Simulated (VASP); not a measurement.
# ZrNb2N4 (I-42m) in VASP: relaxation of cell and atoms with PBE

Aim: the relaxation of cell and atoms of ZrNb2N4 with PBE.

Everything below comes from runs of VASP 6.6.1. Logs are shortened: lines on timing, memory, paths and dates and some standing lists are left out, and cuts for length are marked.

### 1 The cell of the first run

Symmetry: I-42m, No. 121, tetragonal system. Conventional cell: a = 4.701 Å, b = 4.701 Å, c = 8.738 Å, α = 90.00°, β = 90.00°, γ = 90.00°. Within 2.6 Å of Zr (site symmetry -42m) lie 4 N at 1.93 Å. Nb (site symmetry -4) has 4 N at 2.03 Å within 2.7 Å. N (site symmetry m) has 1 Zr at 1.93 Å and 2 Nb at 2.03 Å within 2.6 Å.

The cell was built from a structure type or drawn by symmetry, and may not be a known phase.

### 2 Relaxation of cell and atoms, PBE

INCAR reads:

```
  PREC = Accurate
  ENCUT = 600
  EDIFF = 1E-7
  ISMEAR = 0
  SIGMA = 0.15
  LREAL = False
  LASPH = True
  NELM = 120
  ALGO = Normal
  ISIF = 3
  LWAVE = False
  LCHARG = False
  GGA = PE
  IBRION = 2
  NSW = 36
  EDIFFG = -0.08
  GGA_COMPAT = False
  NELMIN = 4
```

KPOINTS reads:

```
Automatic mesh
0
Gamma
  4 4 4
```

POSCAR reads:

```
ZrNb2N4
1.0
   -2.3504306900      2.3504306900      4.3687571300
    2.3504306900     -2.3504306900      4.3687571300
    2.3504306900      2.3504306900     -4.3687571300
Zr Nb N
1 2 4
Direct
    0.5000000000      0.5000000000      0.0000000000
    0.7500000000      0.2500000000      0.5000000000
    0.2500000000      0.7500000000      0.5000000000
    0.6302099800      0.6302099800      0.4934740100
    0.1367359800      0.1367359800      0.5065259900
    0.3697900200      0.8632640200      0.0000000000
    0.8632640200      0.3697900200      0.0000000000
```

Potentials or basis: VASP PAW PBE potentials, release 64 (Zr_sv, Nb_sv, N).

On the command line:

```console
$ cat potpaw_PBE.64/Zr_sv/POTCAR potpaw_PBE.64/Nb_sv/POTCAR potpaw_PBE.64/N/POTCAR > POTCAR
$ mpirun -np 1 vasp_std > vasp.out
```

OUTCAR:

```text
PREC = Accurate
   ENCUT = 600
   EDIFF = 1E-7
   ISMEAR = 0
   LREAL = False
   LASPH = True
   NELM = 120
   ISIF = 3
   GGA = PE
   IBRION = 2
   NSW = 36
   EDIFFG = -0.08
   NELMIN = 4

 ion  position               nearest neighbor table
   1  0.500  0.500  0.000-   6 1.93   7 1.93   5 1.93   4 1.93   2 3.21   3 3.21   2 3.21   3 3.21
                             3 3.21   2 3.21   3 3.21   2 3.21
   2  0.750  0.250  0.500-   4 2.03   7 2.03   6 2.03   5 2.03   1 3.21   1 3.21   1 3.21   1 3.21

   3  0.250  0.750  0.500-   4 2.03   6 2.03   7 2.03   5 2.03   1 3.21   1 3.21   1 3.21   1 3.21

   4  0.630  0.630  0.493-   1 1.93   2 2.03   3 2.03
   5  0.137  0.137  0.507-   1 1.93   2 2.03   3 2.03
   6  0.370  0.863  0.000-   1 1.93   2 2.03   3 2.03
   7  0.863  0.370  0.000-   1 1.93   3 2.03   2 2.03

  LATTYP: Found a body centered tetragonal cell.
 ALAT       =     4.7008613800
 C/A-ratio  =     1.8587049380

  Lattice vectors:

 A1 = (  -2.3504306900,   2.3504306900,   4.3687571300)
 A2 = (   2.3504306900,  -2.3504306900,   4.3687571300)
 A3 = (   2.3504306900,   2.3504306900,  -4.3687571300)

Analysis of symmetry for initial positions (statically):
=====================================================================
 Subroutine PRICEL returns:
 Original cell was already a primitive cell.

 Routine SETGRP: Setting up the symmetry group for a
 body centered tetragonal supercell.

 Subroutine GETGRP returns: Found  8 space group operations
 (whereof  8 operations were pure point group operations)
 out of a pool of 16 trial point group operations.

The static configuration has the point symmetry D_2d.

Analysis of symmetry for dynamics (positions and initial velocities):
=====================================================================
 Subroutine PRICEL returns:
 Original cell was already a primitive cell.

 Routine SETGRP: Setting up the symmetry group for a
 body centered tetragonal supercell.

 Subroutine GETGRP returns: Found  8 space group operations
 (whereof  8 operations were pure point group operations)
 out of a pool of 16 trial point group operations.

The dynamic configuration has the point symmetry D_2d.

 Subroutine INISYM returns: Found  8 space group operations
 (whereof  8 operations are pure point group operations),
 and found     1 'primitive' translations

----------------------------------------------------------------------------------------

                                     Primitive cell

  volume of cell :      96.5412

  direct lattice vectors                    reciprocal lattice vectors
    -2.350430690  2.350430690  4.368757130     0.000000000  0.212726970  0.114449026
     2.350430690 -2.350430690  4.368757130     0.212726970  0.000000000  0.114449026
     2.350430690  2.350430690 -4.368757130     0.212726970  0.212726970  0.000000000

  length of vectors
     5.489543489  5.489543489  5.489543489     0.241560228  0.241560228  0.300841367

  position of ions in fractional coordinates (direct lattice)
     0.500000000  0.500000000  0.000000000
     0.750000000  0.250000000  0.500000000
     0.250000000  0.750000000  0.500000000
     0.630209980  0.630209980  0.493474010
     0.136735980  0.136735980  0.506525990
     0.369790020  0.863264020  0.000000000
     0.863264020  0.369790020  0.000000000

  ion indices of the primitive-cell ions
   primitive index   ion index
                 1           1
                 2           2
                 3           3
                 4           4
                 5           5
                 6           6
                 7           7

----------------------------------------------------------------------------------------

 KPOINTS: Automatic mesh

Automatic generation of k-mesh.
 Grid dimensions read from file:
 generate k-points for:    4    4    4

 Generating k-lattice:

  Cartesian coordinates                     Fractional coordinates (reciprocal lattice)
     0.000000000  0.053181743  0.028612257     0.250000000 -0.000000000  0.000000000
     0.053181743  0.000000000  0.028612257    -0.000000000  0.250000000  0.000000000
     0.053181743  0.053181743  0.000000000     0.000000000  0.000000000  0.250000000

  Length of vectors
     0.060390057  0.060390057  0.075210342

  Shift w.r.t. Gamma in fractional coordinates (k-lattice)
     0.000000000  0.000000000  0.000000000

 Subroutine IBZKPT returns following result:
 ===========================================

 Found     13 irreducible k-points:

 Following reciprocal coordinates:
            Coordinates               Weight
  0.000000  0.000000  0.000000      1.000000
  0.250000  0.000000  0.000000      8.000000
  0.500000  0.000000  0.000000      4.000000
  0.250000  0.250000  0.000000      8.000000
  0.500000  0.250000  0.000000     16.000000
 -0.250000  0.250000  0.000000      4.000000
  0.500000  0.500000  0.000000      2.000000
  0.250000  0.250000  0.250000      2.000000
 -0.250000  0.250000  0.250000      4.000000
  0.500000  0.500000  0.250000      4.000000
 -0.250000  0.500000  0.250000      8.000000
 -0.250000 -0.250000  0.250000      2.000000
  0.500000  0.500000  0.500000      1.000000
   k-points           NKPTS =     13   k-points in BZ     NKDIM =     13   number of bands    NBANDS=     34
   number of dos      NEDOS =    301   number of ions     NIONS =      7
   total plane-waves  NPLWV = 110592
   dimension x,y,z NGX =    48 NGY =   48 NGZ =   48
   dimension x,y,z NGXF=    96 NGYF=   96 NGZF=   96
   ions per type =               1   2   4
   NGX,Y,Z   is equivalent  to a cutoff of  14.54, 14.54, 14.54 a.u.
   NGXF,Y,Z  is equivalent  to a cutoff of  29.07, 29.07, 29.07 a.u.
 SYSTEM =  unknown system
   PREC   = accura    normal or accurate (medium, high low for compatibility)
   ISTART =      0    job   : 0-new  1-cont  2-samecut
   ICHARG =      2    charge: 1-file 2-atom 10-const
   ISPIN  =      1    spin polarized calculation?
   LNONCOLLINEAR =      F non collinear calculations
   LSORBIT =      F    spin-orbit coupling
   LASPH  =      T    aspherical Exc in radial PAW
   ENCUT  =  600.0 eV  44.10 Ry    6.64 a.u.  10.96 10.96 10.96*2*pi/ulx,y,z
   NELM   =    120;   NELMIN=  4; NELMDL= -5     # of ELM steps
   EDIFF  = 0.1E-06   stopping-criterion for ELM
   LREAL  =      F    real-space projection
   EDIFFG = -.8E-01   stopping-criterion for IOM
   NSW    =     36    number of steps for IOM
   IBRION =      2    ionic relax: 0-MD 1-quasi-New 2-CG
   NFREE  =      1    steps in history (QN), initial steepest desc. (CG)
   ISIF   =      3    stress and relaxation
   ISYM   =      2    0-nonsym 1-usesym 2-fastsym
   POTIM  = 0.5000    time-step for ionic-motion
   TEBEG  =    0.0;   TEEND  =   0.0 temperature during run
   PSTRESS=    0.0 pullay stress
   NELECT =      58.0000    total number of electrons
   NUPDOWN=      -1.0000    fix difference up-down
   EMIN   =  10.00;   EMAX   =-10.00  energy-range for DOS
   EFERMI =   0.00;   METHOD = LEGACY
   ISMEAR =     0;   SIGMA  =   0.15  broadening in eV -4-tet -1-fermi 0-gaus
   EFERMI_NEDOS =   21; number of points for ismear=-14 and -15
   IALGO  =     38    algorithm
   IMIX   =      4    mixing-type and parameters
     AMIX     =   0.40;   BMIX     =  1.00
     AMIX_MAG =   1.60;   BMIX_MAG =  1.00
  volume/ion in A,a.u.               =      13.79        93.07
  Fermi-wavevector in a.u.,A,eV,Ry     =   1.381380  2.610430 25.962791  1.908211
  Thomas-Fermi vector in A             =   2.506170
   LORBIT       =      0    0 simple, 1 ext, 2 COOP (PROOUT), +10 PAW based schemes
   GGA     = PE    functional components
   LHFCALC =     F    Hartree Fock is set to
   AEXX    =    0.0000 exact exchange contribution
   IVDW    =     0    specifies the selected vdW correction
   LEPSILON=     F    determine dielectric tensor
   LRPA    =     F    only Hartree local field effects (RPA)
 conjugate gradient relaxation of ions
 non-spin polarized calculation
 Gauss-broadening in eV      SIGMA  =   0.15
  energy-cutoff  :      600.00
  volume of cell :       96.54
 maximum number of plane-waves:      3238
 NGX is ok and might be reduce to    48
   NGX = 21   NGY = 21   NGZ = 21

--------------------------------------- Ionic step        1  -------------------------------------------

 number of electron      57.9999999 magnetization

 Free energy of the ion-electron system (eV)
  ---------------------------------------------------
  ext. energy  EPLUGINS =         0.00000000
  ---------------------------------------------------
  free energy    TOTEN  =       -66.01235897 eV

  energy without entropy =      -65.94523411  energy(sigma->0) =      -65.97879654

------------------------ aborting loop because EDIFF is reached ----------------------------------------

  FORCE on cell =-STRESS in cart. coord.  units (eV):
  Direction    XX          YY          ZZ          XY          YZ          ZX
  --------------------------------------------------------------------------------------
  -------------------------------------------------------------------------------------
  Total       10.1608525     10.1608525     11.3196576      0.0000000      0.0000000      0.0000000
  in kB      168.6273200    168.6273200    187.8585993      0.0000000      0.0000000      0.0000000
  external PRESSURE =     175.0377464 kB  Pullay stress =       0.0000000 kB
[... 104 lines left out ...]
  FREE ENERGIE OF THE ION-ELECTRON SYSTEM (eV)
  ---------------------------------------------------
  free  energy   TOTEN  =       -67.2620642434 eV

  energy  without entropy=      -67.1918988058  energy(sigma->0) =      -67.22698152

[... ionic steps 4 to 10 ...]

--------------------------------------- Ionic step       11  -------------------------------------------

 number of electron      58.0000001 magnetization

------------------------ aborting loop because EDIFF is reached ----------------------------------------

  FORCE on cell =-STRESS in cart. coord.  units (eV):
  Direction    XX          YY          ZZ          XY          YZ          ZX
  --------------------------------------------------------------------------------------
  -------------------------------------------------------------------------------------
  Total        1.1051335      1.1051335      0.4699691      0.0000000     -0.0000000      0.0000000
  in kB       16.0210458     16.0210458      6.8131104      0.0000000     -0.0000000      0.0000000
  external PRESSURE =      12.9517340 kB  Pullay stress =       0.0000000 kB
[... 67 lines left out ...]
  energy  without entropy=      -67.9833791730  energy(sigma->0) =      -68.01360814

--------------------------------------- Ionic step       13  -------------------------------------------

 number of electron      58.0000000 magnetization

 Free energy of the ion-electron system (eV)
  ---------------------------------------------------
  ext. energy  EPLUGINS =         0.00000000
  ---------------------------------------------------
  free energy    TOTEN  =       -68.05451977 eV

  energy without entropy =      -67.99501361  energy(sigma->0) =      -68.02476669

 E-fermi :   6.8264     XC(G=0): -10.2819

 val. band max:        6.8063098500   @ k =   0.5000   0.5000   0.5000
 cond. band min:       6.8371531975   @ k =   0.0000   0.0000   0.0000
 fundamental gap:      0.0308433475
 Fermi energy:         6.8264320765

 k-point     1 :       0.0000    0.0000    0.0000
  band No.  band energies     occupation
      1     -49.1922      2.00000
      2     -49.1503      2.00000
      3     -42.7879      2.00000
      4     -25.5465      2.00000
      5     -25.5465      2.00000
      6     -25.3705      2.00000
[... 504 lines left out ...]
  FREE ENERGIE OF THE ION-ELECTRON SYSTEM (eV)
  ---------------------------------------------------
  free  energy   TOTEN  =       -68.0545197733 eV

  energy  without entropy=      -67.9950136056  energy(sigma->0) =      -68.02476669

 reached required accuracy - stopping structural energy minimisation
```

It took 23 min on 1 thread of Intel Xeon Platinum 8375C at 2.90GHz (Ice Lake), shared host; peak memory 0.37 GiB.

Results:

- Free energy: -68.0545 eV
- Relaxed volume: 15.92 Å³/atom
- Relaxed cell: a = 6.030 Å, b = 6.030 Å, c = 6.030 Å, α = 134.04°, β = 134.04°, γ = 67.02°
- Space group after relaxing (to 0.1 Å): I-42m (No. 121)
- Energy gained by relaxing: 291.7 meV/atom
- Ionic steps: 13
- Pressure after relaxing: -0.2 GPa
- Largest force after relaxing: 0.036 eV/Å
- Band gap on the k mesh: zero (bands 29 and 30 overlap by 0.98 eV)

Forces on the atoms (eV/Å):
```
Zr   0.000  0.000  0.000
Nb   0.000  0.000  0.000
Nb   0.000  0.000  0.000
N   -0.023 -0.023  0.017
N    0.023  0.023  0.017
N   -0.023  0.023 -0.017
N    0.023 -0.023 -0.017
```

Step by step:
| step | energy change (eV) | largest force (eV/Å) | pressure (GPa) | volume (Å³) |
| --- | --- | --- | --- | --- |
| 1 | 0.0000 | 4.0042 | 17.50 | 96.54 |
| 2 | -0.2945 | 2.2131 | -18.95 | 119.16 |
| 3 | -1.2497 | 1.6537 | -5.96 | 107.36 |
| 4 | -1.2518 | 1.6624 | -5.30 | 106.93 |
| 5 | -1.6199 | 0.7473 | 5.08 | 103.61 |
| 6 | -1.6256 | 0.6835 | 3.84 | 103.95 |
| 7 | -1.8333 | 0.7584 | 0.93 | 107.46 |
| 8 | -1.9084 | 0.9522 | -3.87 | 114.02 |
| 9 | -1.9296 | 0.8947 | -2.25 | 111.74 |
| 10 | -2.0333 | 0.1881 | 1.76 | 110.36 |
| 11 | -2.0350 | 0.2453 | 1.30 | 110.52 |
| 12 | -2.0315 | 0.2405 | -1.97 | 112.54 |
| 13 | -2.0422 | 0.0364 | -0.21 | 111.42 |

Final structure:
```
Zr Nb N
1.0
    -2.35383    2.35383    5.02749
     2.35383   -2.35383    5.02749
     2.35383    2.35383   -5.02749
Zr Nb N
1 2 4
Direct
  0.50000 0.50000 0.00000
  0.75000 0.25000 0.50000
  0.25000 0.75000 0.50000
  0.59377 0.59377 0.46921
  0.12455 0.12455 0.53078
  0.40623 0.87545 0.00000
  0.87545 0.40623 0.00000
```

Caveat: the k points lie up to 0.37 Å⁻¹ apart in the final cell, too coarse for converged energies and pressures of a metal; the volume moved by over 15 % at a fixed basis, so the end points are rough; the relaxation stopped at a loose force limit of 0.08 eV/Å, so its end isn't a converged minimum.
